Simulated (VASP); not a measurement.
# CdSe: electric field gradients with PBE

Crystal: CdSe.

```xyz
4
Lattice="4.3461 0.0000 0.0000 -2.1730 3.7638 0.0000 0.0000 0.0000 7.0898" Properties=species:S:1:pos:R:3 pbc="T T T"
Cd    2.1730    1.2546    3.5446
Cd    0.0000    2.5092    7.0895
Se    2.1730    1.2546    6.2100
Se    0.0000    2.5092    2.6651
```

```
Program                : VASP 6.6.1
Task                   : electric field gradients
Functional             : PBE
Potentials or basis    : VASP PAW PBE potentials, release 64 (Cd, Se)
Cutoff                 : 400 eV
k mesh                 : 5 × 5 × 3
Occupations            : fermi-dirac, width 0.02 eV
Spin                   : no spin polarisation
Dipole correction      : no
Further INCAR settings : ALGO = Normal; EDIFF = 1e-08; NBANDS = 26; ISYM = 0
```

The pressure is 1.2 GPa and the largest force is 0.009 eV/Å. The band gap on the k mesh is 0.60 eV. The largest electric field gradient by atom is Cd +3.3; Se +3.4 V/Å².

Forces in eV/Å, atoms in the order of the input:
```
Cd   0.000  0.000  0.009
Cd   0.000  0.000  0.009
Se   0.000  0.000 -0.009
Se   0.000  0.000 -0.009
```

Levels at points of the mesh, in eV from the valence-band top:
```tsv
k point	band 14	band 15	band 16	band 17	band 18	band 19	band 20	band 21	band 22	band 23
(0.00, 0.00, 0.00)	-0.72	-0.72	-0.04	0.00	0.00	0.60	2.16	5.85	5.85	6.13
```

Electric field gradients, principal values (V/Å²):
```
atom   least  middle  greatest (by size)
1 Cd  -1.636  -1.640               3.276
2 Cd  -1.636  -1.640               3.276
3 Se  -1.712  -1.714               3.426
4 Se  -1.712  -1.714               3.426
```

Run time: 66 s on 1 thread of Intel Xeon 8481C, on a shared host, peak memory 0.22 GiB.

Caveat: semilocal functionals underestimate gaps, and a narrow one can read as zero; without QUAD_EFG the Cq values of the log hold for a quadrupole moment of 1 mb, not for the nuclei.
